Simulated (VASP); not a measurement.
Set up this calculation in VASP 6.6.1, as the native input.

| Property | Result |
| --- | --- |
| Task | single point |
| Functional | PBE |
| Potentials or basis | VASP PAW PBE potentials, release 64 (Te, As) |
| Cutoff | 520 eV |
| k mesh | 4 × 4 × 4 |
| Occupations | gaussian, width 0.1 eV |
| Spin | no spin polarisation |
| Dipole correction | no |
| Further INCAR settings | ALGO = Normal; EDIFF = 1e-06; NBANDS = 25 |

The structure of TeAs2 lies in POSCAR:

```
TeAs2
1.0
   -3.5384250182      3.6113235512      2.9204786852
    3.6029591789     -3.6337322061      3.0256330610
    3.4839869243      3.5792941122     -2.9475811904
Te As
2 4
Direct
    0.7534941941      0.2489875637      0.5005901135
   -0.0037434029      0.0087942455      0.0005062483
    0.3766980008      0.6212238959      0.2529450446
    0.3567793491      0.1190369637      0.7438269195
    0.3730038209      0.6273384098      0.7633821795
    0.8700221555      0.6288698902      0.2490186865
```

One way to write it, as run:

INCAR

```
SYSTEM = TeAs2
  PREC = Accurate
  ENCUT = 520
  EDIFF = 1E-6
  ISMEAR = 0
  SIGMA = 0.1
  LREAL = .FALSE.
  LASPH = .TRUE.
  NELM = 60
  ALGO = Normal
  ISIF = 2
  LWAVE = .FALSE.
  LCHARG = .FALSE.
  GGA = PE
  NBANDS = 25
```

KPOINTS

```
regular mesh
0
G
  4 4 4
  0 0 0
```

Potentials or basis: VASP PAW PBE potentials, release 64 (Te, As).

Command:

```bash
$ cat potpaw_PBE.64/Te/POTCAR potpaw_PBE.64/As/POTCAR > POTCAR
$ mpirun -np 1 vasp_std > vasp.out
```

It gave:

| Quantity | Value |
| --- | --- |
| Pressure | -2.3 GPa |
| Largest force | 0.502 eV/Å |
| Band gap on the k mesh | zero (band 16 reaches 5.70 eV, above the bottom of band 17 at 5.16 eV) |

Caveat: spin-orbit coupling is left out, which moves the levels of the heavy elements.

Wall time 110 s on 1 thread of Intel(R) Xeon(R) Platinum 8559C (Emerald Rapids) (shared host), peak memory 0.37 GiB.
